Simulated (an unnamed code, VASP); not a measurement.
**Cs in VASP and in the unnamed code**

INCAR

```
SYSTEM = Cs
PREC     = Accurate       ! precision mode
ENCUT    = 600            ! plane-wave cutoff, eV
EDIFF    = 1E-6           ! SCF threshold, eV
ISMEAR   = -1             ! smearing method
SIGMA    = 0.05           ! smearing width, eV
LREAL    = .FALSE.        ! projectors in reciprocal space
LASPH    = .TRUE.         ! aspherical terms in the spheres
NELM     = 80             ! most SCF steps
ALGO     = Fast           ! electronic algorithm
ISIF     = 3              ! what is computed and relaxed
LWAVE    = .FALSE.        ! write WAVECAR
LCHARG   = .FALSE.        ! write CHGCAR
GGA      = PE             ! functional
IBRION   = 2              ! ionic algorithm
NSW      = 60             ! ionic steps
EDIFFG   = -0.01          ! ionic threshold
```

KPOINTS

```
Automatic mesh
0
G
  7 7 7
  0 0 0
```

The input POSCAR:

```
Cs
1.0
   -2.7500754600      2.7500754600      4.0972389800
    2.7500754600     -2.7500754600      4.0972389800
    2.7500754600      2.7500754600     -4.0972389800
Cs
1
Direct
    0.0000000000      0.0000000000      0.0000000000
```

File input.yaml:

```yaml
crystal:
  lattice:
    - [-2.75007546, 2.75007546, 4.09723898]
    - [2.75007546, -2.75007546, 4.09723898]
    - [2.75007546, 2.75007546, -4.09723898]
  atoms:
    - { symbol: Cs, position: [0.0, 0.0, 0.0] }
hamiltonian:
  xc: pbe
  pseudopotentials: { kind: paw }
kpoints:
  mp_grid: { grid: [7, 7, 7] }
scf:
  occupations: { method: fermi_dirac, width: 0.05 }
output:
  forces: true
  stress: true
  eigenvalues: true
relax:
  f_tol: 0.01
  max_steps: 40
  cell: { stress_tol: 0.05 }
```

Alike in both runs: task relaxation of cell and atoms; functional PBE; k mesh 7 × 7 × 7; occupations fermi-dirac, width 0.05 eV; no spin polarisation.

|  | VASP | unnamed code |
| --- | --- | --- |
| version | VASP 6.6.1 | unnamed code |
| potentials or method | VASP PAW PBE potentials, release 64 (Cs_sv) | unnamed-code PAW |
| plane-wave cutoff (eV) | 600 | 420 |
| valence electrons in the cell | 9 | 9 |

```csv
,VASP,unnamed code,unnamed code less VASP
"gap on the k mesh at the Fermi level, each at its own relaxed structure (eV)",none,none,-
relaxed volume (Å³/atom),116.37,115.52,-0.847
relaxed length of the cell vector where the two differ most in proportion (Å),5.485,5.494,+0.0090
```

A gap of «none» marks a metal or a gap that the smearing closes.

Neither program's run includes spin-orbit coupling. Noted on the unnamed code's run: the plane-wave basis is chosen anew once the cell has moved, so the energies of steps on either side of that aren't comparable.

Cost of the runs:

- unnamed code: 6.5 s of wall time on 2 threads of an Arm Neoverse V1, started by `dft run input.yaml --threads 2 --pin off --max-ram 5632MiB --backend cpu --events-out ev --progress --plain --runs-dir out`.

Each time is that of a single run on a shared host, so it is rough. The unnamed code's time covers its whole relaxation, of 4 steps. The unnamed code was a development build. These times show the scale of the cost.
